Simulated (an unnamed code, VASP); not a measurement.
## PbS: VASP beside the unnamed code

```
Pb S
1.0
     0.00000    2.96575    2.96575
     2.96575    0.00000    2.96575
     2.96575    2.96575    0.00000
Pb S
1 1
Direct
  0.98849 0.01386 0.99772
  0.49387 0.50530 0.49704
```

Change from the starting cell: atoms moved at random, drawn with an rms of 0.05 Å.

Alike in both runs: task single point; functional PBE; k mesh 8 × 8 × 8; occupations fermi-dirac, width 0.05 eV; no spin polarisation.

```csv
,VASP,unnamed code
version,VASP 6.6.1,unnamed code
potentials or method,"VASP PAW PBE potentials, release 64 (Pb_d, S)",unnamed-code PAW soft_1
plane-wave cutoff (eV),520,420
valence electrons in the cell,20,20
```

|  | VASP | unnamed code | unnamed code less VASP |
| --- | --- | --- | --- |
| gap on the k mesh at the Fermi level (eV) | 0.37 | 0.37 | +0.001 |
| least direct gap on the mesh (eV) | 0.37 | 0.37 | +0.001 |
| pressure (GPa) | 2.2 | 2.2 | +0.09 |
| rms of the force components (eV/Å) | 0.010 | 0.010 | -0.0001 |

Atom by atom the forces differ by 0.000 eV/Å (rms over components).

Spin-orbit coupling is off throughout.

Cost of the runs:

- unnamed code: 16 s of wall time on 1 thread of an Intel Xeon at 2.3 GHz, started by `dft run input.yaml --threads 1 --pin off --max-ram 3584MiB --backend cpu --events-out ev --progress --plain --runs-dir out`.

Each time is that of a single run on a shared host, so it is rough. A run may also have computed things that aren't shown. The unnamed code was a development build. These times show the scale of the cost.
